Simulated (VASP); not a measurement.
# SiO2 (I-43m) in VASP: notebook

SiO2 is run at these levels: PBE, r2SCAN; tasks: single point.

Everything below comes from runs of VASP 6.6.1. Logs are shortened: lines on timing, memory, paths and dates and some standing lists are left out, and cuts for length are marked.

## 1. The cell of the first run

Symmetry: I-43m, No. 217, cubic system. Conventional cell: a = 8.917 Å, b = 8.917 Å, c = 8.917 Å, α = 90.00°, β = 90.00°, γ = 90.00°. Within 2.2 Å of Si (site symmetry -4) lie 4 O at 1.63 Å. O (site symmetry m) has 2 Si at 1.63 Å within 2.2 Å.

## 2. Single point, PBE

File INCAR:

```
SYSTEM = SiO2
  PREC = Accurate
  ENCUT = 520
  EDIFF = 1E-7
  ISMEAR = -1
  SIGMA = 0.01
  LREAL = Auto
  LASPH = .TRUE.
  NELM = 60
  ALGO = Normal
  ISIF = 2
  LWAVE = .FALSE.
  LCHARG = .FALSE.
  GGA = PE
  NBANDS = 63
```

File KPOINTS:

```
Automatic mesh
0
G
  4 4 4
  0 0 0
```

File POSCAR:

```
SiO2
1.0
   -4.4584913300      4.4584913300      4.4584913300
    4.4584913300     -4.4584913300      4.4584913300
    4.4584913300      4.4584913300     -4.4584913300
Si O
6 12
Direct
    0.5000000000      0.7500000000      0.2500000000
    0.7500000000      0.5000000000      0.2500000000
    0.2500000000      0.7500000000      0.5000000000
    0.2500000000      0.5000000000      0.7500000000
    0.5000000000      0.2500000000      0.7500000000
    0.7500000000      0.2500000000      0.5000000000
    0.6787878672      0.3863365420      0.0000000000
    0.2924513252      0.6136634580      0.6136634580
    0.6787878672      0.0000000000      0.3863365420
    0.3863365420      0.6787878672      0.0000000000
    0.0000000000      0.6787878672      0.3863365420
    0.6136634580      0.2924513252      0.6136634580
    0.6136634580      0.6136634580      0.2924513252
    0.0000000000      0.3863365420      0.6787878672
    0.3863365420      0.0000000000      0.6787878672
    0.3212121328      0.3212121328      0.7075486748
    0.7075486748      0.3212121328      0.3212121328
    0.3212121328      0.7075486748      0.3212121328
```

Potentials or basis: VASP PAW PBE potentials, release 64 (Si, O).

On the command line:

```bash
$ cat potpaw_PBE.64/Si/POTCAR potpaw_PBE.64/O/POTCAR > POTCAR
$ mpirun -np 1 vasp_std > vasp.out
```

OUTCAR:

```text
SYSTEM = SiO2
   PREC = Accurate
   ENCUT = 520
   EDIFF = 1E-7
   ISMEAR = -1
   LREAL = Auto
   LASPH = .TRUE.
   NELM = 60
   ISIF = 2
   GGA = PE

 ion  position               nearest neighbor table
   1  0.500  0.750  0.250-   9 1.63  10 1.63  13 1.63  18 1.63
   2  0.750  0.500  0.250-  11 1.63   7 1.63  13 1.63  17 1.63
   3  0.250  0.750  0.500-   8 1.63  11 1.63  15 1.63  18 1.63
   4  0.250  0.500  0.750-   8 1.63  10 1.63  14 1.63  16 1.63
   5  0.500  0.250  0.750-  12 1.63   7 1.63  15 1.63  16 1.63
   6  0.750  0.250  0.500-  12 1.63   9 1.63  14 1.63  17 1.63
   7  0.679  0.386  0.000-   2 1.63   5 1.63
   8  0.292  0.614  0.614-   3 1.63   4 1.63
   9  0.679  0.000  0.386-   1 1.63   6 1.63
  10  0.386  0.679  0.000-   1 1.63   4 1.63
  11  0.000  0.679  0.386-   2 1.63   3 1.63
  12  0.614  0.292  0.614-   5 1.63   6 1.63
  13  0.614  0.614  0.292-   1 1.63   2 1.63
  14  0.000  0.386  0.679-   4 1.63   6 1.63
  15  0.386  0.000  0.679-   3 1.63   5 1.63
  16  0.321  0.321  0.708-   4 1.63   5 1.63
  17  0.708  0.321  0.321-   2 1.63   6 1.63
  18  0.321  0.708  0.321-   1 1.63   3 1.63

  LATTYP: Found a body centered cubic cell.
 ALAT       =     8.9169826600

  Lattice vectors:

 A1 = (  -4.4584913300,   4.4584913300,   4.4584913300)
 A2 = (   4.4584913300,  -4.4584913300,   4.4584913300)
 A3 = (   4.4584913300,   4.4584913300,  -4.4584913300)

Analysis of symmetry for initial positions (statically):
=====================================================================
 Subroutine PRICEL returns:
 Original cell was already a primitive cell.

 Routine SETGRP: Setting up the symmetry group for a
 body centered cubic supercell.

 Subroutine GETGRP returns: Found 24 space group operations
 (whereof 24 operations were pure point group operations)
 out of a pool of 48 trial point group operations.

The static configuration has the point symmetry T_d .

Analysis of symmetry for dynamics (positions and initial velocities):
=====================================================================
 Subroutine PRICEL returns:
 Original cell was already a primitive cell.

 Routine SETGRP: Setting up the symmetry group for a
 body centered cubic supercell.

 Subroutine GETGRP returns: Found 24 space group operations
 (whereof 24 operations were pure point group operations)
 out of a pool of 48 trial point group operations.

The dynamic configuration has the point symmetry T_d .

 Subroutine INISYM returns: Found 24 space group operations
 (whereof 24 operations are pure point group operations),
 and found     1 'primitive' translations

----------------------------------------------------------------------------------------

                                     Primitive cell

  volume of cell :     354.5061

  direct lattice vectors                    reciprocal lattice vectors
    -4.458491330  4.458491330  4.458491330     0.000000000  0.112145558  0.112145558
     4.458491330 -4.458491330  4.458491330     0.112145558  0.000000000  0.112145558
     4.458491330  4.458491330 -4.458491330     0.112145558  0.112145558  0.000000000

  length of vectors
     7.722333509  7.722333509  7.722333509     0.158597770  0.158597770  0.158597770

  position of ions in fractional coordinates (direct lattice)
     0.500000000  0.750000000  0.250000000
     0.750000000  0.500000000  0.250000000
     0.250000000  0.750000000  0.500000000
     0.250000000  0.500000000  0.750000000
     0.500000000  0.250000000  0.750000000
     0.750000000  0.250000000  0.500000000
[... 10 lines left out ...]
     0.707548675  0.321212133  0.321212133
     0.321212133  0.707548675  0.321212133

  ion indices of the primitive-cell ions
   primitive index   ion index
                 1           1
                 2           2
                 3           3
                 4           4
                 5           5
                 6           6
[... 10 lines left out ...]
                17          17
                18          18

----------------------------------------------------------------------------------------

 KPOINTS: Automatic mesh

Automatic generation of k-mesh.
 Grid dimensions read from file:
 generate k-points for:    4    4    4

 Generating k-lattice:

  Cartesian coordinates                     Fractional coordinates (reciprocal lattice)
     0.000000000  0.028036390  0.028036390     0.250000000  0.000000000  0.000000000
     0.028036390  0.000000000  0.028036390     0.000000000  0.250000000  0.000000000
     0.028036390  0.028036390  0.000000000     0.000000000  0.000000000  0.250000000

  Length of vectors
     0.039649442  0.039649442  0.039649442

  Shift w.r.t. Gamma in fractional coordinates (k-lattice)
     0.000000000  0.000000000  0.000000000

 Subroutine IBZKPT returns following result:
 ===========================================

 Found      8 irreducible k-points:

 Following reciprocal coordinates:
            Coordinates               Weight
  0.000000  0.000000  0.000000      1.000000
  0.250000  0.000000  0.000000     12.000000
  0.500000  0.000000  0.000000      6.000000
  0.250000  0.250000  0.000000     24.000000
  0.250000  0.250000  0.250000      2.000000
 -0.250000  0.250000  0.250000      6.000000
  0.500000  0.500000  0.250000     12.000000
  0.500000  0.500000  0.500000      1.000000
   k-points           NKPTS =      8   k-points in BZ     NKDIM =      8   number of bands    NBANDS=     63
   number of dos      NEDOS =    301   number of ions     NIONS =     18
   total plane-waves  NPLWV = 216000
   dimension x,y,z NGX =    60 NGY =   60 NGZ =   60
   dimension x,y,z NGXF=   120 NGYF=  120 NGZF=  120
   ions per type =               6  12
   NGX,Y,Z   is equivalent  to a cutoff of  12.92, 12.92, 12.92 a.u.
   NGXF,Y,Z  is equivalent  to a cutoff of  25.83, 25.83, 25.83 a.u.
 SYSTEM =  SiO2
   PREC   = accura    normal or accurate (medium, high low for compatibility)
   ISTART =      0    job   : 0-new  1-cont  2-samecut
   ICHARG =      2    charge: 1-file 2-atom 10-const
   ISPIN  =      1    spin polarized calculation?
   LNONCOLLINEAR =      F non collinear calculations
   LSORBIT =      F    spin-orbit coupling
   LASPH  =      T    aspherical Exc in radial PAW
   ENCUT  =  520.0 eV  38.22 Ry    6.18 a.u.  14.36 14.36 14.36*2*pi/ulx,y,z
   NELM   =     60;   NELMIN=  2; NELMDL= -5     # of ELM steps
   EDIFF  = 0.1E-06   stopping-criterion for ELM
   LREAL  =      T    real-space projection
   EDIFFG = 0.1E-05   stopping-criterion for IOM
   NSW    =      0    number of steps for IOM
   IBRION =     -1    ionic relax: 0-MD 1-quasi-New 2-CG
   NFREE  =      0    steps in history (QN), initial steepest desc. (CG)
   ISIF   =      2    stress and relaxation
   ISYM   =      2    0-nonsym 1-usesym 2-fastsym
   POTIM  = 0.5000    time-step for ionic-motion
   TEBEG  =    0.0;   TEEND  =   0.0 temperature during run
   PSTRESS=    0.0 pullay stress
   NELECT =      96.0000    total number of electrons
   NUPDOWN=      -1.0000    fix difference up-down
   EMIN   =  10.00;   EMAX   =-10.00  energy-range for DOS
   EFERMI =   0.00;   METHOD = LEGACY
   ISMEAR =    -1;   SIGMA  =   0.01  broadening in eV -4-tet -1-fermi 0-gaus
   EFERMI_NEDOS =   21; number of points for ismear=-14 and -15
   IALGO  =     38    algorithm
   IMIX   =      4    mixing-type and parameters
     AMIX     =   0.40;   BMIX     =  1.00
     AMIX_MAG =   1.60;   BMIX_MAG =  1.00
  volume/ion in A,a.u.               =      19.69       132.91
  Fermi-wavevector in a.u.,A,eV,Ry     =   1.059150  2.001503 15.262988  1.121798
  Thomas-Fermi vector in A             =   2.194485
   LORBIT       =      0    0 simple, 1 ext, 2 COOP (PROOUT), +10 PAW based schemes
   GGA     = PE    functional components
   LHFCALC =     F    Hartree Fock is set to
   AEXX    =    0.0000 exact exchange contribution
   IVDW    =     0    specifies the selected vdW correction
   LEPSILON=     F    determine dielectric tensor
   LRPA    =     F    only Hartree local field effects (RPA)
 non-spin polarized calculation
  energy-cutoff  :      520.00
  volume of cell :      354.51
 maximum number of plane-waves:      9604
 NGX is ok and might be reduce to    60

 number of electron      96.0000028 magnetization

 Free energy of the ion-electron system (eV)
  ---------------------------------------------------
  ext. energy  EPLUGINS =         0.00000000
  ---------------------------------------------------
  free energy    TOTEN  =      -142.38011985 eV

  energy without entropy =     -142.38011985  energy(sigma->0) =     -142.38011985

 E-fermi :  -1.7665     XC(G=0):  -6.7149

 val. band max:       -2.0410314308   @ k =   0.5000   0.5000   0.5000
 cond. band min:       3.5741889562   @ k =   0.0000   0.0000   0.0000
 fundamental gap:      5.6152203870
 Fermi energy:        -1.7665253055

 k-point     1 :       0.0000    0.0000    0.0000
  band No.  band energies     occupation
      1     -21.2102      2.00000
      2     -20.3246      2.00000
      3     -20.3246      2.00000
      4     -20.3246      2.00000
      5     -19.8938      2.00000
      6     -19.8938      2.00000
[... 52 lines left out ...]
     59       7.7861      0.00000
     60       7.7862      0.00000

 k-point     2 :       0.2500    0.0000    0.0000
  band No.  band energies     occupation
      1     -21.1341      2.00000
      2     -20.5546      2.00000
      3     -20.3435      2.00000
      4     -20.3270      2.00000
      5     -19.8593      2.00000
      6     -19.7204      2.00000
[... 52 lines left out ...]
     59       7.6817      0.00000
     60       7.7995      0.00000

 k-point     3 :       0.5000    0.0000    0.0000
  band No.  band energies     occupation
      1     -20.9804      2.00000
      2     -20.8048      2.00000
      3     -20.3603      2.00000
      4     -20.3293      2.00000
      5     -19.8256      2.00000
      6     -19.6011      2.00000
[... 251 lines left out ...]
      6     -19.3504      2.00000
[... 52 lines left out ...]
     59       7.6179      0.00000
     60       7.9420      0.00000

 k-point     8 :       0.5000    0.5000    0.5000
  band No.  band energies     occupation
      1     -20.8220      2.00000
      2     -20.8220      2.00000
      3     -20.3341      2.00000
      4     -20.3341      2.00000
      5     -20.3341      2.00000
      6     -19.2990      2.00000
[... 52 lines left out ...]
     59       8.3264      0.00000
     60       8.3266      0.00000
 [bands above 60 left out]

------------------------ aborting loop because EDIFF is reached ----------------------------------------

  FORCE on cell =-STRESS in cart. coord.  units (eV):
  Direction    XX          YY          ZZ          XY          YZ          ZX
  --------------------------------------------------------------------------------------
  -------------------------------------------------------------------------------------
  Total       -1.0633677     -1.0633677     -1.0633677      0.0000000     -0.0000000      0.0000000
  in kB       -4.8058508     -4.8058508     -4.8058508      0.0000000     -0.0000000      0.0000000
  external PRESSURE =      -4.8058508 kB  Pullay stress =       0.0000000 kB

 VOLUME and BASIS-vectors are now :
 -----------------------------------------------------------------------------
  energy-cutoff  :      520.00
  volume of cell :      354.51
      direct lattice vectors                 reciprocal lattice vectors
    -4.458491330  4.458491330  4.458491330     0.000000000  0.112145558  0.112145558
     4.458491330 -4.458491330  4.458491330     0.112145558  0.000000000  0.112145558
     4.458491330  4.458491330 -4.458491330     0.112145558  0.112145558  0.000000000

 POSITION                                       TOTAL-FORCE (eV/Angst)
 -----------------------------------------------------------------------------------
      2.22925      0.00000      4.45849         0.000000      0.000000      0.000000
      0.00000      2.22925      4.45849         0.000000      0.000000      0.000000
      4.45849      0.00000      2.22925         0.000000      0.000000      0.000000
      4.45849      2.22925      0.00000         0.000000      0.000000      0.000000
      2.22925      4.45849      0.00000         0.000000      0.000000      0.000000
      0.00000      4.45849      2.22925         0.000000      0.000000      0.000000
[... 10 lines left out ...]
     -0.29036      3.15460      3.15460         0.008946     -0.002523     -0.002523
      3.15460     -0.29036      3.15460        -0.002523      0.008946     -0.002523
 -----------------------------------------------------------------------------------
    total drift:                                0.000005      0.000005      0.000007

  FREE ENERGIE OF THE ION-ELECTRON SYSTEM (eV)
  ---------------------------------------------------
  free  energy   TOTEN  =      -142.3801198509 eV

  energy  without entropy=     -142.3801198509  energy(sigma->0) =     -142.38011985
```

It took 2.9 min on 1 thread of Intel Xeon 6975P-C (Granite Rapids), shared host; peak memory 0.5 GiB.

Results:

```yaml
Free_energy: -142.3801 eV
Pressure: -0.5 GPa
Largest_force: 0.010 eV/Å
Band_gap_on_the_k_mesh: 5.62 eV (least direct gap 5.68 eV)
```

Forces on the atoms (eV/Å):
```
Si   0.000  0.000  0.000
Si   0.000  0.000  0.000
Si   0.000  0.000  0.000
Si   0.000  0.000  0.000
Si   0.000  0.000  0.000
Si   0.000  0.000  0.000
O   -0.003  0.003 -0.009
O    0.009  0.003  0.003
O   -0.003 -0.009  0.003
O    0.003 -0.003 -0.009
O   -0.009 -0.003  0.003
O    0.003  0.009  0.003
O    0.003  0.003  0.009
O   -0.009  0.003 -0.003
O    0.003 -0.009 -0.003
O   -0.003 -0.003  0.009
O    0.009 -0.003 -0.003
O   -0.003  0.009 -0.003
```

A k mesh can miss the band edges.

[end of part 1 of 2]
